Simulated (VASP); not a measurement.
Set up this calculation in VASP 6.6.1, as the native input.

* Task: single point
* Functional: PBE
* Potentials or basis: VASP PAW PBE potentials, release 64 (Ru_pv)
* Cutoff: 400 eV
* k mesh: 16 × 16 × 1
* Occupations: gaussian, width 0.1 eV
* Spin: no spin polarisation
* Dipole correction: yes
* Further INCAR settings: ALGO = Normal; EDIFF = 1e-06; NBANDS = 43; NELMDL = -8

The structure of Ru lies in POSCAR:

```
Ru
1.0
    2.7060000000      0.0000000000      0.0000000000
    1.3530000000      2.3434647426      0.0000000000
    0.0000000000      0.0000000000     25.9640000000
Ru
5
Direct
    0.0000000000      0.0000000000      0.3367727464
    0.3333333333      0.3333333333      0.4167540623
    0.0000000000      0.0000000000      0.4999999996
    0.3333333333      0.3333333333      0.5832459387
    0.0000000000      0.0000000000      0.6632272530
```

These files were run (other wordings do the same):

INCAR

```
ALGO     = Normal         # electronic algorithm
DIPOL    = 0.5 0.5 0.500
EDIFF    = 1E-6           # SCF threshold, eV
ENCUT    = 400            # plane-wave cutoff, eV
GGA      = PE             # functional
GGA_COMPAT= F            
IDIPOL   = 3            
ISIF     = 2              # what is computed and relaxed
ISMEAR   = 0              # smearing method
LASPH    = T              # aspherical terms in the spheres
LCHARG   = F              # write CHGCAR
LDIPOL   = T            
LREAL    = F              # projectors in reciprocal space
LWAVE    = F              # write WAVECAR
NBANDS   = 43             # bands
NELM     = 120            # most SCF steps
NELMDL   = -8           
PREC     = Accurate       # precision mode
SIGMA    = 0.1            # smearing width, eV
```

KPOINTS

```
k-points
0
Gamma
  16 16 1
```

Potentials or basis: VASP PAW PBE potentials, release 64 (Ru_pv).

Launch:

```console
$ cat potpaw_PBE.64/Ru_pv/POTCAR > POTCAR
$ mpirun -np 1 vasp_std > vasp.out
```

It gave:

```json
{
 "Largest force": "0.012 eV/Å",
 "Band gap on the k mesh": "zero (bands 35 and 36 overlap by 2.49 eV)"
}
```

Run time: 5.4 min on 1 thread of Intel Xeon 8481C, with other jobs on the host, peak memory 0.28 GiB.
